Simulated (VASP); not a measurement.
# AlSi20H10Cl3 in VASP: single point with PBE

Aim: the single point of AlSi20H10Cl3 with PBE.

All numbers are computed with VASP 6.6.1; they aren't measurements. Logs are shortened: lines on timing, memory, paths and dates and some standing lists are left out, and cuts for length are marked.

### 1 The cell of the first run

The cell holds a slab with vacuum, 34 atoms: a = 7.679 Å, b = 7.679 Å, c = 21.254 Å, α = 90.00°, β = 90.00°, γ = 90.00°.

### 2 Single point, PBE

INCAR reads:

```
SYSTEM = AlSi20H10Cl3
PREC = Accurate
ENCUT = 400
EDIFF = 1E-6
ISMEAR = -1
SIGMA = 0.02
LREAL = Auto
LASPH = .TRUE.
NELM = 120
ALGO = Normal
ISIF = 2
LWAVE = .FALSE.
LCHARG = .FALSE.
GGA = PE
NBANDS = 80
GGA_COMPAT = .FALSE.
NELMDL = -8
```

KPOINTS reads:

```
Automatic mesh
0
G
  1 1 1
  0 0 0
```

POSCAR reads:

```
AlSi20H10Cl3
1.0
    7.6791800000      0.0000000000      0.0000000000
    0.0000000000      7.6791800000      0.0000000000
    0.0000000000      0.0000000000     21.2543620000
H Si Al Cl
10 20 1 3
Direct
    0.4093926695      0.0000000000      0.0470491657
    0.0906086327      0.0000000000      0.0470491657
    0.9093939718      0.0000000000      0.0470491657
    0.5906099349      0.0000000000      0.0470491657
    0.4093926695      0.5000013022      0.0470491657
    0.0906086327      0.5000013022      0.0470491657
    0.9093939718      0.5000013022      0.0470491657
    0.5906099349      0.5000013022      0.0470491657
    0.2609262968      0.4376118283      0.3723612123
    0.7390372410      0.3458311955      0.3805195376
    0.2500006511      0.0000000000      0.0877702186
    0.7500019533      0.0000000000      0.0877702186
    0.2500006511      0.5000013022      0.0877702186
    0.7500019533      0.5000013022      0.0877702186
    0.2617336747      0.2539854516      0.1449631845
    0.7544164872      0.2486723843      0.1439375127
    0.2555350962      0.7510697757      0.1443844798
    0.7495722200      0.7548722650      0.1459559219
    0.0052479562      0.2600277634      0.1999448396
    0.5106795257      0.2483207843      0.2061600343
    0.0042061783      0.7556796429      0.2010128556
    0.5014207246      0.7504056423      0.2048897069
    0.0382072044      0.0086858232      0.2594055752
    0.4677582763     -0.0006901779      0.2664723599
    0.0154573796      0.5089085033      0.2741413739
    0.5053273917      0.4888803232      0.2666558516
    0.2487244732      0.0472967166      0.3447339421
    0.7532054204      0.0749168531      0.2793873559
    0.2653017640      0.3491127959      0.3100916414
    0.7542211538      0.3717714652      0.3071228391
    0.9394622863      0.6265512724      0.3820533404
    1.1661922236      0.6072002479      0.4471223366
    0.9653895338      0.9189392617      0.3855773229
    0.6833021234      0.6459674080      0.4286978833
```

Potentials or basis: VASP PAW PBE potentials, release 64 (H, Si, Al, Cl).

On the command line:

```bash
cat potpaw_PBE.64/H/POTCAR potpaw_PBE.64/Si/POTCAR potpaw_PBE.64/Al/POTCAR potpaw_PBE.64/Cl/POTCAR > POTCAR
mpirun -np 1 vasp_gam > vasp.out
```

OUTCAR:

```text
SYSTEM = AlSi20H10Cl3
   PREC = Accurate
   ENCUT = 400
   EDIFF = 1E-6
   ISMEAR = -1
   LREAL = Auto
   LASPH = .TRUE.
   NELM = 120
   ISIF = 2
   GGA = PE
   NELMDL = -8

 ion  position               nearest neighbor table
   1  0.409  0.000  0.047-  11 1.50
   2  0.091  0.000  0.047-  11 1.50
   3  0.909  0.000  0.047-  12 1.50
   4  0.591  0.000  0.047-  12 1.50
   5  0.409  0.500  0.047-  13 1.50
   6  0.091  0.500  0.047-  13 1.50
   7  0.909  0.500  0.047-  14 1.50
   8  0.591  0.500  0.047-  14 1.50
   9  0.261  0.438  0.372-  29 1.49
  10  0.739  0.346  0.381-  30 1.58
  11  0.250  0.000  0.088-   1 1.50   2 1.50  17 2.26  15 2.30
  12  0.750  0.000  0.088-   4 1.50   3 1.50  18 2.25  16 2.25
  13  0.250  0.500  0.088-   5 1.50   6 1.50  15 2.25  17 2.27
  14  0.750  0.500  0.088-   8 1.50   7 1.50  16 2.27  18 2.32
  15  0.262  0.254  0.145-  13 2.25  19 2.29  11 2.30  20 2.31
  16  0.754  0.249  0.144-  12 2.25  19 2.27  14 2.27  20 2.29
  17  0.256  0.751  0.144-  11 2.26  13 2.27  21 2.27  22 2.28
  18  0.750  0.755  0.146-  12 2.25  21 2.28  22 2.28  14 2.32
  19  0.005  0.260  0.200-  16 2.27  15 2.29  23 2.32  25 2.48  28 2.94  30 3.11
  20  0.511  0.248  0.206-  26 2.25  16 2.29  15 2.31  24 2.33  28 2.77  30 3.00  29 3.00
  21  0.004  0.756  0.201-  17 2.27  18 2.28  23 2.32  25 2.45
  22  0.501  0.750  0.205-  18 2.28  17 2.28  24 2.33  26 2.40
  23  0.038  0.009  0.259-  28 2.29  21 2.32  19 2.32  27 2.45  33 2.82
  24  0.468  0.999  0.266-  28 2.28  20 2.33  22 2.33  27 2.39
  25  0.015  0.509  0.274-  30 2.37  29 2.40  21 2.45  19 2.48  31 2.53
  26  0.505  0.489  0.267-  20 2.25  30 2.28  29 2.32  22 2.40
  27  0.249  0.047  0.345-  24 2.39  29 2.44  23 2.45  33 2.54
  28  0.753  0.075  0.279-  24 2.28  23 2.29  30 2.35  20 2.77  19 2.94
  29  0.265  0.349  0.310-   9 1.49  26 2.32  25 2.40  27 2.44  20 3.00
  30  0.754  0.372  0.307-  10 1.58  26 2.28  28 2.35  25 2.37  31 2.90  20 3.00  19 3.11
  31  0.939  0.627  0.382-  34 2.21  32 2.23  33 2.26  25 2.53  30 2.90
  32  0.166  0.607  0.447-  31 2.23
  33  0.965  0.919  0.386-  31 2.26  27 2.54  23 2.82
  34  0.683  0.646  0.429-  31 2.21

  LATTYP: Found a simple tetragonal cell.
 ALAT       =     7.6791800000
 C/A-ratio  =     2.7677905714

  Lattice vectors:

 A1 = (   7.6791800000,   0.0000000000,   0.0000000000)
 A2 = (   0.0000000000,   7.6791800000,   0.0000000000)
 A3 = (   0.0000000000,   0.0000000000,  21.2543620000)

Analysis of symmetry for initial positions (statically):
=====================================================================
 Subroutine PRICEL returns:
 Original cell was already a primitive cell.

 Routine SETGRP: Setting up the symmetry group for a
 simple tetragonal supercell.

 Subroutine GETGRP returns: Found  1 space group operations
 (whereof  1 operations were pure point group operations)
 out of a pool of 16 trial point group operations.

The static configuration has the point symmetry C_1 .

Analysis of symmetry for dynamics (positions and initial velocities):
=====================================================================
 Subroutine PRICEL returns:
 Original cell was already a primitive cell.

 Routine SETGRP: Setting up the symmetry group for a
 simple tetragonal supercell.

 Subroutine GETGRP returns: Found  1 space group operations
 (whereof  1 operations were pure point group operations)
 out of a pool of 16 trial point group operations.

The dynamic configuration has the point symmetry C_1 .

 Subroutine INISYM returns: Found  1 space group operations
 (whereof  1 operations are pure point group operations),
 and found     1 'primitive' translations

----------------------------------------------------------------------------------------

                                     Primitive cell

  volume of cell :    1253.3656

  direct lattice vectors                    reciprocal lattice vectors
     7.679180000  0.000000000  0.000000000     0.130222237  0.000000000  0.000000000
     0.000000000  7.679180000  0.000000000     0.000000000  0.130222237  0.000000000
     0.000000000  0.000000000 21.254362000     0.000000000  0.000000000  0.047049166

  length of vectors
     7.679180000  7.679180000 21.254362000     0.130222237  0.130222237  0.047049166

  position of ions in fractional coordinates (direct lattice)
     0.409392670  0.000000000  0.047049166
     0.090608633  0.000000000  0.047049166
     0.909393972  0.000000000  0.047049166
     0.590609935  0.000000000  0.047049166
     0.409392670  0.500001302  0.047049166
     0.090608633  0.500001302  0.047049166
[... 26 lines left out ...]
     0.965389534  0.918939262  0.385577323
     0.683302123  0.645967408  0.428697883

  ion indices of the primitive-cell ions
   primitive index   ion index
                 1           1
                 2           2
                 3           3
                 4           4
                 5           5
                 6           6
[... 26 lines left out ...]
                33          33
                34          34

----------------------------------------------------------------------------------------

 KPOINTS: Automatic mesh

Automatic generation of k-mesh.
 Grid dimensions read from file:
 generate k-points for:    1    1    1

 Generating k-lattice:

  Cartesian coordinates                     Fractional coordinates (reciprocal lattice)
     0.130222237  0.000000000  0.000000000     1.000000000  0.000000000  0.000000000
     0.000000000  0.130222237  0.000000000     0.000000000  1.000000000  0.000000000
     0.000000000  0.000000000  0.047049166     0.000000000  0.000000000  1.000000000

  Length of vectors
     0.130222237  0.130222237  0.047049166

  Shift w.r.t. Gamma in fractional coordinates (k-lattice)
     0.000000000  0.000000000  0.000000000

 Subroutine IBZKPT returns following result:
 ===========================================

 Found      1 irreducible k-points:

 Following reciprocal coordinates:
            Coordinates               Weight
  0.000000  0.000000  0.000000      1.000000
   k-points           NKPTS =      1   k-points in BZ     NKDIM =      1   number of bands    NBANDS=     80
   number of dos      NEDOS =    301   number of ions     NIONS =     34
   total plane-waves  NPLWV = 350000
   dimension x,y,z NGX =    50 NGY =   50 NGZ =  140
   dimension x,y,z NGXF=   100 NGYF=  100 NGZF=  280
   ions per type =              10  20   1   3
   NGX,Y,Z   is equivalent  to a cutoff of  10.82, 10.82, 10.95 a.u.
   NGXF,Y,Z  is equivalent  to a cutoff of  21.65, 21.65, 21.90 a.u.
 SYSTEM =  AlSi20H10Cl3
   PREC   = accura    normal or accurate (medium, high low for compatibility)
   ISTART =      0    job   : 0-new  1-cont  2-samecut
   ICHARG =      2    charge: 1-file 2-atom 10-const
   ISPIN  =      1    spin polarized calculation?
   LNONCOLLINEAR =      F non collinear calculations
   LSORBIT =      F    spin-orbit coupling
   LASPH  =      T    aspherical Exc in radial PAW
   ENCUT  =  400.0 eV  29.40 Ry    5.42 a.u.  12.52 12.52 34.66*2*pi/ulx,y,z
   NELM   =    120;   NELMIN=  2; NELMDL= -8     # of ELM steps
   EDIFF  = 0.1E-05   stopping-criterion for ELM
   LREAL  =      T    real-space projection
   EDIFFG = 0.1E-04   stopping-criterion for IOM
   NSW    =      0    number of steps for IOM
   IBRION =     -1    ionic relax: 0-MD 1-quasi-New 2-CG
   NFREE  =      0    steps in history (QN), initial steepest desc. (CG)
   ISIF   =      2    stress and relaxation
   ISYM   =      2    0-nonsym 1-usesym 2-fastsym
   POTIM  = 0.5000    time-step for ionic-motion
   TEBEG  =    0.0;   TEEND  =   0.0 temperature during run
   PSTRESS=    0.0 pullay stress
   NELECT =     114.0000    total number of electrons
   NUPDOWN=      -1.0000    fix difference up-down
   EMIN   =  10.00;   EMAX   =-10.00  energy-range for DOS
   EFERMI =   0.00;   METHOD = LEGACY
   ISMEAR =    -1;   SIGMA  =   0.02  broadening in eV -4-tet -1-fermi 0-gaus
   EFERMI_NEDOS =   21; number of points for ismear=-14 and -15
   IALGO  =     38    algorithm
   IMIX   =      4    mixing-type and parameters
     AMIX     =   0.40;   BMIX     =  1.00
     AMIX_MAG =   1.60;   BMIX_MAG =  1.00
  volume/ion in A,a.u.               =      36.86       248.77
  Fermi-wavevector in a.u.,A,eV,Ry     =   0.736236  1.391285  7.374954  0.542044
  Thomas-Fermi vector in A             =   1.829627
   LORBIT       =      0    0 simple, 1 ext, 2 COOP (PROOUT), +10 PAW based schemes
   GGA     = PE    functional components
   LHFCALC =     F    Hartree Fock is set to
   AEXX    =    0.0000 exact exchange contribution
   IVDW    =     0    specifies the selected vdW correction
   LEPSILON=     F    determine dielectric tensor
   LRPA    =     F    only Hartree local field effects (RPA)
 non-spin polarized calculation
  energy-cutoff  :      400.00
  volume of cell :     1253.37
 maximum number of plane-waves:     11399
 NGX is ok and might be reduce to    50
   NGX = 25   NGY = 25   NGZ = 69

 number of electron     113.9999985 magnetization

 Free energy of the ion-electron system (eV)
  ---------------------------------------------------
  ext. energy  EPLUGINS =         0.00000000
  ---------------------------------------------------
  free energy    TOTEN  =      -141.27331133 eV

  energy without entropy =     -141.27287893  energy(sigma->0) =     -141.27309513

 E-fermi :  -1.0904     XC(G=0):  -4.4538

 val. band max:       -1.2371952853   @ k =   0.0000   0.0000   0.0000
 cond. band min:      -0.9435555466   @ k =   0.0000   0.0000   0.0000
 fundamental gap:      0.2936397388
 Fermi energy:        -1.0903754146

 k-point     1 :       0.0000    0.0000    0.0000
  band No.  band energies     occupation
      1     -17.0699      2.00000
      2     -15.6907      2.00000
      3     -15.5398      2.00000
      4     -13.1512      2.00000
      5     -11.8465      2.00000
      6     -11.1674      2.00000
[... 61 lines left out ...]
     68       1.4752      0.00000
     69       1.6733      0.00000
 [bands above 69 left out]

------------------------ aborting loop because EDIFF is reached ----------------------------------------

  FORCE on cell =-STRESS in cart. coord.  units (eV):
  Direction    XX          YY          ZZ          XY          YZ          ZX
  --------------------------------------------------------------------------------------
  -------------------------------------------------------------------------------------
  Total       47.4779083     22.6007890     12.6059435      2.8145079      1.8069105     -5.4256717
  in kB       60.6910137     28.8905902     16.1141785      3.5977856      2.3097738     -6.9356366
  external PRESSURE =      35.2319274 kB  Pullay stress =       0.0000000 kB

 VOLUME and BASIS-vectors are now :
 -----------------------------------------------------------------------------
  energy-cutoff  :      400.00
  volume of cell :     1253.37
      direct lattice vectors                 reciprocal lattice vectors
     7.679180000  0.000000000  0.000000000     0.130222237  0.000000000  0.000000000
     0.000000000  7.679180000  0.000000000     0.000000000  0.130222237  0.000000000
     0.000000000  0.000000000 21.254362000     0.000000000  0.000000000  0.047049166

 POSITION                                       TOTAL-FORCE (eV/Angst)
 -----------------------------------------------------------------------------------
      3.14380      0.00000      1.00000        -0.962778     -0.016846      0.024475
      0.69580      0.00000      1.00000         0.845752     -0.035984      0.046835
      6.98340      0.00000      1.00000        -0.910783     -0.084024     -0.047624
      4.53540      0.00000      1.00000         0.930366      0.017912      0.059259
      3.14380      3.83960      1.00000        -0.869906      0.068145     -0.155925
      0.69580      3.83960      1.00000         0.761174     -0.042435      0.042393
[... 26 lines left out ...]
      7.41340      7.05670      8.19520        -1.093106     -0.183470      0.520933
      5.24720      4.96050      9.11170         0.535770     -0.169406     -0.324592
 -----------------------------------------------------------------------------------
    total drift:                               -0.001791     -0.001344      0.004867

  FREE ENERGIE OF THE ION-ELECTRON SYSTEM (eV)
  ---------------------------------------------------
  free  energy   TOTEN  =      -141.2733113309 eV

  energy  without entropy=     -141.2728789264  energy(sigma->0) =     -141.27309513
```

Run time: 3.8 min. Hardware: 1 thread of Intel Xeon 8481C, shared host; peak memory 0.69 GiB.

What came out:

```
Free energy   : -141.2733 eV
Largest force : 1.839 eV/Å
```

Forces in eV/Å, atoms in the order of the input:
```
H   -0.963 -0.017  0.024
H    0.846 -0.036  0.047
H   -0.911 -0.084 -0.048
H    0.930  0.018  0.059
H   -0.870  0.068 -0.156
H    0.761 -0.042  0.042
H   -0.812  0.011 -0.014
H    0.744  0.005  0.054
H    0.216 -0.038  0.358
H    0.288  0.054 -0.823
Si  -0.055  0.491 -1.170
Si   0.207  0.108 -1.515
Si   0.404  0.158 -1.357
Si  -0.011  0.376 -1.034
Si   0.161 -0.227  0.377
Si   0.150  0.080  0.662
Si  -0.022 -0.625  0.147
Si   0.083 -0.716  0.318
Si   0.358  0.198  0.605
Si  -0.210 -0.333 -0.370
Si  -0.004 -0.413  1.151
Si  -0.015 -0.437  1.159
Si  -0.139  0.298  0.340
Si   0.600 -0.170  0.405
Si   0.134 -0.159 -0.541
Si   0.166  0.834 -0.213
Si   0.354  0.661 -1.250
Si  -0.247 -0.155 -0.155
Si  -0.377  0.124  0.205
Si  -0.212  0.006  0.878
Al  -0.043  0.501  1.769
Cl  -0.953 -0.188 -0.150
Cl  -1.093 -0.183  0.521
Cl   0.536 -0.169 -0.325
```

Caveat: the k points lie up to 0.82 Å⁻¹ apart, too coarse for converged energies, forces and pressures; there is no dipole correction, which matters where the two faces differ.
